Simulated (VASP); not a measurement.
Write the native input for VASP 6.6.1 that does the following.

```
Task                   : single point
Functional             : PBE
Potentials or basis    : VASP PAW PBE potentials, release 64 (Cr_sv)
Cutoff                 : 700 eV
k mesh                 : 9 × 9 × 2
Occupations            : gaussian, width 0.1 eV
Spin                   : no spin polarisation
Dipole correction      : no
Further INCAR settings : ALGO = Normal; EDIFF = 1e-06; NBANDS = 36
```

The structure of Cr lies in POSCAR:

```
Cr
1.0
    2.6127777593      0.0000000000      0.0000000000
   -1.3063888796      2.2627319140      0.0000000000
    0.0000000000      0.0000000000      8.2207318052
Cr
4
Direct
    0.3333333333      0.6666666667      0.3773586798
    0.6666666667      0.3333333333      0.8773586798
    0.6666666667      0.3333333333      0.6226413202
    0.3333333333      0.6666666667      0.1226413202
```

This isn't the form of Cr at room conditions, which is bcc.

The input as run:

INCAR

```
SYSTEM = Cr
  PREC = Accurate
  ENCUT = 700
  EDIFF = 1E-6
  ISMEAR = 0
  SIGMA = 0.1
  LREAL = .FALSE.
  LASPH = .TRUE.
  NELM = 120
  ALGO = Normal
  ISIF = 2
  LWAVE = .FALSE.
  LCHARG = .FALSE.
  GGA = PE
  NBANDS = 36
  GGA_COMPAT = .FALSE.
```

KPOINTS

```
Automatic mesh
0
G
  9 9 2
  0 0 0
```

Potentials or basis: VASP PAW PBE potentials, release 64 (Cr_sv).

Command:

```console
$ cat potpaw_PBE.64/Cr_sv/POTCAR > POTCAR
$ mpirun -np 1 vasp_std > vasp.out
```

It gave:

```
Pressure               : -0.8 GPa
Largest force          : 0.026 eV/Å
Band gap on the k mesh : zero (bands 28 and 29 overlap by 0.74 eV)
```

Caveat: the k points lie up to 0.38 Å⁻¹ apart, too coarse for converged energies and pressures of a metal; the run has no spin polarisation.

Run time: 2.3 min on 1 thread of AMD EPYC 7R43 64-Core Processor (Zen 3), on a shared host, peak memory 0.17 GiB.
